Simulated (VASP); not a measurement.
# HoZnO2 (P4/mmm) in VASP: relaxation of cell and atoms with PBE

Aim: the relaxation of cell and atoms of HoZnO2 with PBE.

Everything below comes from runs of VASP 6.6.1. Logs are shortened: lines on timing, memory, paths and dates and some standing lists are left out, and cuts for length are marked.

### Step 1. The cell of the first run

The structure is tetragonal, space group P4/mmm (No. 123). Conventional cell: a = 3.983 Å, b = 3.983 Å, c = 3.130 Å, α = 90.00°, β = 90.00°, γ = 90.00°. Ho (site symmetry 4/mmm) has 8 O at 2.53 Å and 2 Ho at 3.13 Å and 8 Zn at 3.22 Å within 3.3 Å. Within 2.6 Å of Zn (site symmetry 4/mmm) lie 4 O at 1.99 Å. O (site symmetry mmm) has 2 Zn at 1.99 Å and 4 Ho at 2.53 Å within 2.6 Å.

The cell was generated, and may not be a known phase.

### Step 2. Relaxation of cell and atoms, PBE

INCAR

```
SYSTEM = HoZnO2
PREC     = Accurate       ! precision mode
ENCUT    = 600            ! plane-wave cutoff, eV
EDIFF    = 1E-7           ! SCF threshold, eV
ISMEAR   = 0              ! smearing method
SIGMA    = 0.1            ! smearing width, eV
LREAL    = .FALSE.        ! projectors in reciprocal space
LASPH    = .TRUE.         ! aspherical terms in the spheres
NELM     = 200            ! most SCF steps
ALGO     = Normal         ! electronic algorithm
ISIF     = 3              ! what is computed and relaxed
LWAVE    = .FALSE.        ! write WAVECAR
LCHARG   = .FALSE.        ! write CHGCAR
GGA      = PE             ! functional
IBRION   = 2              ! ionic algorithm
NSW      = 100            ! ionic steps
EDIFFG   = -0.01          ! ionic threshold
GGA_COMPAT= .FALSE.      
NELMIN   = 4            
LMAXMIX  = 6              ! l up to which the mixer works
```

KPOINTS

```
Automatic mesh
0
G
  12 12 14
  0 0 0
```

POSCAR

```
HoZnO2
1.0
    3.9825935524      0.0000000000      0.0000000000
    0.0000000000      3.9825935524      0.0000000000
    0.0000000000      0.0000000000      3.1299128870
Ho Zn O
1 1 2
Direct
    0.0000000000      0.0000000000      0.0000000000
    0.5000000000      0.5000000000      0.5000000000
    0.5000000000      0.0000000000      0.5000000000
    0.0000000000      0.5000000000      0.5000000000
```

Potentials or basis: VASP PAW PBE potentials, release 64 (Ho_3, Zn, O), 4f in core.

Run with:

```
> cat potpaw_PBE.64/Ho_3/POTCAR potpaw_PBE.64/Zn/POTCAR potpaw_PBE.64/O/POTCAR > POTCAR
> mpirun -np 1 vasp_std > vasp.out
```

OUTCAR:

```text
SYSTEM = HoZnO2
   PREC = Accurate
   ENCUT = 600
   EDIFF = 1E-7
   ISMEAR = 0
   LREAL = .FALSE.
   LASPH = .TRUE.
   NELM = 200
   ISIF = 3
   GGA = PE
   IBRION = 2
   NSW = 100
   EDIFFG = -0.01
   NELMIN = 4

 ion  position               nearest neighbor table
   1  0.000  0.000  0.000-   3 2.53   4 2.53   3 2.53   4 2.53   4 2.53   4 2.53   3 2.53   3 2.53
                             2 3.22   2 3.22   2 3.22   2 3.22   2 3.22   2 3.22   2 3.22   2 3.22
   2  0.500  0.500  0.500-   3 1.99   4 1.99   3 1.99   4 1.99   1 3.22   1 3.22   1 3.22   1 3.22
                             1 3.22   1 3.22   1 3.22   1 3.22
   3  0.500  0.000  0.500-   2 1.99   2 1.99   1 2.53   1 2.53   1 2.53   1 2.53
   4  0.000  0.500  0.500-   2 1.99   2 1.99   1 2.53   1 2.53   1 2.53   1 2.53

  LATTYP: Found a simple tetragonal cell.
 ALAT       =     3.9825935524
 C/A-ratio  =     0.7858981455

  Lattice vectors:

 A1 = (   3.9825935524,   0.0000000000,   0.0000000000)
 A2 = (   0.0000000000,   3.9825935524,   0.0000000000)
 A3 = (   0.0000000000,   0.0000000000,   3.1299128870)

Analysis of symmetry for initial positions (statically):
=====================================================================
 Subroutine PRICEL returns:
 Original cell was already a primitive cell.

 Routine SETGRP: Setting up the symmetry group for a
 simple tetragonal supercell.

 Subroutine GETGRP returns: Found 16 space group operations
 (whereof 16 operations were pure point group operations)
 out of a pool of 16 trial point group operations.

The static configuration has the point symmetry D_4h.

Analysis of symmetry for dynamics (positions and initial velocities):
=====================================================================
 Subroutine PRICEL returns:
 Original cell was already a primitive cell.

 Routine SETGRP: Setting up the symmetry group for a
 simple tetragonal supercell.

 Subroutine GETGRP returns: Found 16 space group operations
 (whereof 16 operations were pure point group operations)
 out of a pool of 16 trial point group operations.

The dynamic configuration has the point symmetry D_4h.

 Subroutine INISYM returns: Found 16 space group operations
 (whereof 16 operations are pure point group operations),
 and found     1 'primitive' translations

----------------------------------------------------------------------------------------

                                     Primitive cell

  volume of cell :      49.6437

  direct lattice vectors                    reciprocal lattice vectors
     3.982593552  0.000000000  0.000000000     0.251092658  0.000000000  0.000000000
     0.000000000  3.982593552  0.000000000     0.000000000  0.251092658  0.000000000
     0.000000000  0.000000000  3.129912887     0.000000000  0.000000000  0.319497710

  length of vectors
     3.982593552  3.982593552  3.129912887     0.251092658  0.251092658  0.319497710

  position of ions in fractional coordinates (direct lattice)
     0.000000000  0.000000000  0.000000000
     0.500000000  0.500000000  0.500000000
     0.500000000  0.000000000  0.500000000
     0.000000000  0.500000000  0.500000000

  ion indices of the primitive-cell ions
   primitive index   ion index
                 1           1
                 2           2
                 3           3
                 4           4

----------------------------------------------------------------------------------------

 KPOINTS: Automatic mesh

Automatic generation of k-mesh.
 Grid dimensions read from file:
 generate k-points for:   12   12   14

 Generating k-lattice:

  Cartesian coordinates                     Fractional coordinates (reciprocal lattice)
     0.020924388  0.000000000  0.000000000     0.083333333  0.000000000  0.000000000
     0.000000000  0.020924388  0.000000000     0.000000000  0.083333333  0.000000000
     0.000000000  0.000000000  0.022821265     0.000000000  0.000000000  0.071428571

  Length of vectors
     0.020924388  0.020924388  0.022821265

  Shift w.r.t. Gamma in fractional coordinates (k-lattice)
     0.000000000  0.000000000  0.000000000

 Subroutine IBZKPT returns following result:
 ===========================================

 Found    224 irreducible k-points:

 Following reciprocal coordinates:
            Coordinates               Weight
  0.000000  0.000000  0.000000      1.000000
  0.083333  0.000000  0.000000      4.000000
  0.166667  0.000000  0.000000      4.000000
  0.250000  0.000000  0.000000      4.000000
  0.333333  0.000000  0.000000      4.000000
  0.416667  0.000000  0.000000      4.000000
[... 16 lines left out ...]
  0.333333  0.333333  0.000000      4.000000
  0.416667  0.333333  0.000000      8.000000
 [... further k-points ...]
   k-points           NKPTS =    224   k-points in BZ     NKDIM =    224   number of bands    NBANDS=     20
   number of dos      NEDOS =    301   number of ions     NIONS =      4
   total plane-waves  NPLWV =  28672
   dimension x,y,z NGX =    32 NGY =   32 NGZ =   28
   dimension x,y,z NGXF=    64 NGYF=   64 NGZF=   56
   ions per type =               1   1   2
   NGX,Y,Z   is equivalent  to a cutoff of  13.36, 13.36, 14.87 a.u.
   NGXF,Y,Z  is equivalent  to a cutoff of  26.72, 26.72, 29.74 a.u.
 SYSTEM =  HoZnO2
   PREC   = accura    normal or accurate (medium, high low for compatibility)
   ISTART =      0    job   : 0-new  1-cont  2-samecut
   ICHARG =      2    charge: 1-file 2-atom 10-const
   ISPIN  =      1    spin polarized calculation?
   LNONCOLLINEAR =      F non collinear calculations
   LSORBIT =      F    spin-orbit coupling
   LASPH  =      T    aspherical Exc in radial PAW
   ENCUT  =  600.0 eV  44.10 Ry    6.64 a.u.   7.95  7.95  6.25*2*pi/ulx,y,z
   NELM   =    200;   NELMIN=  4; NELMDL= -5     # of ELM steps
   EDIFF  = 0.1E-06   stopping-criterion for ELM
   LREAL  =      F    real-space projection
   EDIFFG = -.1E-01   stopping-criterion for IOM
   NSW    =    100    number of steps for IOM
   IBRION =      2    ionic relax: 0-MD 1-quasi-New 2-CG
   NFREE  =      1    steps in history (QN), initial steepest desc. (CG)
   ISIF   =      3    stress and relaxation
   ISYM   =      2    0-nonsym 1-usesym 2-fastsym
   POTIM  = 0.5000    time-step for ionic-motion
   TEBEG  =    0.0;   TEEND  =   0.0 temperature during run
   PSTRESS=    0.0 pullay stress
   NELECT =      33.0000    total number of electrons
   NUPDOWN=      -1.0000    fix difference up-down
   EMIN   =  10.00;   EMAX   =-10.00  energy-range for DOS
   EFERMI =   0.00;   METHOD = LEGACY
   ISMEAR =     0;   SIGMA  =   0.10  broadening in eV -4-tet -1-fermi 0-gaus
   EFERMI_NEDOS =   21; number of points for ismear=-14 and -15
   IALGO  =     38    algorithm
   IMIX   =      4    mixing-type and parameters
     AMIX     =   0.40;   BMIX     =  1.00
     AMIX_MAG =   1.60;   BMIX_MAG =  1.00
  volume/ion in A,a.u.               =      12.41        83.75
  Fermi-wavevector in a.u.,A,eV,Ry     =   1.428756  2.699957 27.774168  2.041344
  Thomas-Fermi vector in A             =   2.548783
   LORBIT       =      0    0 simple, 1 ext, 2 COOP (PROOUT), +10 PAW based schemes
   GGA     = PE    functional components
   LHFCALC =     F    Hartree Fock is set to
   AEXX    =    0.0000 exact exchange contribution
   IVDW    =     0    specifies the selected vdW correction
   LEPSILON=     F    determine dielectric tensor
   LRPA    =     F    only Hartree local field effects (RPA)
 conjugate gradient relaxation of ions
 non-spin polarized calculation
 Gauss-broadening in eV      SIGMA  =   0.10
  energy-cutoff  :      600.00
  volume of cell :       49.64
 maximum number of plane-waves:      1688
 NGX is ok and might be reduce to    32

--------------------------------------- Ionic step        1  -------------------------------------------

 number of electron      33.0000010 magnetization

 Free energy of the ion-electron system (eV)
  ---------------------------------------------------
  ext. energy  EPLUGINS =         0.00000000
  ---------------------------------------------------
  free energy    TOTEN  =       -23.63527913 eV

  energy without entropy =      -23.63140955  energy(sigma->0) =      -23.63334434

------------------------ aborting loop because EDIFF is reached ----------------------------------------

  FORCE on cell =-STRESS in cart. coord.  units (eV):
  Direction    XX          YY          ZZ          XY          YZ          ZX
  --------------------------------------------------------------------------------------
  -------------------------------------------------------------------------------------
  Total        0.4689273      0.4689273      0.0460268      0.0000000      0.0000000      0.0000000
  in kB       15.1339351     15.1339351      1.4854457      0.0000000      0.0000000      0.0000000
  external PRESSURE =      10.5844386 kB  Pullay stress =       0.0000000 kB
[... 175 lines left out ...]
  energy  without entropy=      -23.6329772953  energy(sigma->0) =      -23.63496486

--------------------------------------- Ionic step        6  -------------------------------------------

 number of electron      33.0000015 magnetization

 Free energy of the ion-electron system (eV)
  ---------------------------------------------------
  ext. energy  EPLUGINS =         0.00000000
  ---------------------------------------------------
  free energy    TOTEN  =       -23.63693053 eV

  energy without entropy =      -23.63293147  energy(sigma->0) =      -23.63493100

 E-fermi :   5.7271     XC(G=0): -11.6633

 val. band max:        5.6844150544   @ k =   0.3333   0.1667   0.1429
 cond. band min:       5.7318594507   @ k =   0.5000   0.0000   0.0714
 fundamental gap:      0.0474443963
 Fermi energy:         5.7271438856

 k-point     1 :       0.0000    0.0000    0.0000
  band No.  band energies     occupation
      1     -19.5778      2.00000
      2     -19.5778      2.00000
      3     -19.1488      2.00000
      4     -15.0985      2.00000
      5     -13.9937      2.00000
      6      -2.2580      2.00000
[... 12 lines left out ...]
     19       7.8296      0.00000
[... 513 lines left out ...]
      4     -13.9838      2.00000
      5     -13.8119      2.00000
      6      -3.9242      2.00000
[... 12 lines left out ...]
     19       8.5817      0.00000
     20       9.5205      0.00000

 [... further k-points ...]
[... 5 lines left out ...]
  --------------------------------------------------------------------------------------
  -------------------------------------------------------------------------------------
  Total       -0.0063761     -0.0063761      0.0248371      0.0000000     -0.0000000      0.0000000
  in kB       -0.2045462     -0.2045462      0.7967773      0.0000000     -0.0000000      0.0000000
  external PRESSURE =       0.1292283 kB  Pullay stress =       0.0000000 kB
[... 19 lines left out ...]
  FREE ENERGIE OF THE ION-ELECTRON SYSTEM (eV)
  ---------------------------------------------------
  free  energy   TOTEN  =       -23.6369305254 eV

  energy  without entropy=      -23.6329314669  energy(sigma->0) =      -23.63493100

 reached required accuracy - stopping structural energy minimisation
```

Wall time 6.3 min (1 thread of Intel Xeon 6975P-C (Granite Rapids), shared host); peak memory 0.45 GiB.

Results:

```yaml
Free_energy: -23.6369 eV
Relaxed_volume: 12.49 Å³/atom
Relaxed_cell: a = 3.998 Å, b = 3.998 Å, c = 3.125 Å, α = 90.00°, β = 90.00°, γ = 90.00°
Space_group_after_relaxing_to_0.1_Å: P4/mmm (No. 123)
Energy_gained_by_relaxing: 0.4 meV/atom
Ionic_steps: 6
Pressure_after_relaxing: 0.0 GPa
Band_gap_on_the_k_mesh: zero (an odd number of electrons rules out a gap without spin polarisation)
```

The path:
```tsv
step	energy change (eV)	largest force (eV/Å)	pressure (GPa)	volume (Å³)
1	0.0000	0.0000	1.06	49.64
2	-0.0010	0.0000	-0.77	50.23
3	-0.0016	0.0000	-0.06	50.00
4	-0.0016	0.0000	-0.10	50.01
5	-0.0017	0.0000	-0.04	49.97
6	-0.0017	0.0000	0.01	49.94
```

Final structure:
```yaml
crystal:
  lattice:
    - [3.99780, 0.00000, 0.00000]
    - [0.00000, 3.99780, 0.00000]
    - [0.00000, 0.00000, 3.12487]
  atoms:
    - { symbol: Ho, position: [0.00000, 0.00000, 0.00000] }
    - { symbol: Zn, position: [0.50000, 0.50000, 0.50000] }
    - { symbol: O, position: [0.50000, 0.00000, 0.50000] }
    - { symbol: O, position: [0.00000, 0.50000, 0.50000] }
```

Caveat: spin-orbit coupling is left out, which moves the levels of the heavy elements; the 4f electrons are frozen in the core, so they carry no moment and show no levels; an odd number of electrons without spin polarisation forces a metal; a magnetic or distorted state may lie lower; the run has no spin polarisation. With open d or f shells a metallic result of PBE can be an artefact of self-interaction; +U or a hybrid may open a gap.

The gap in the log of VASP goes by the Fermi energy; the results here count the filled bands.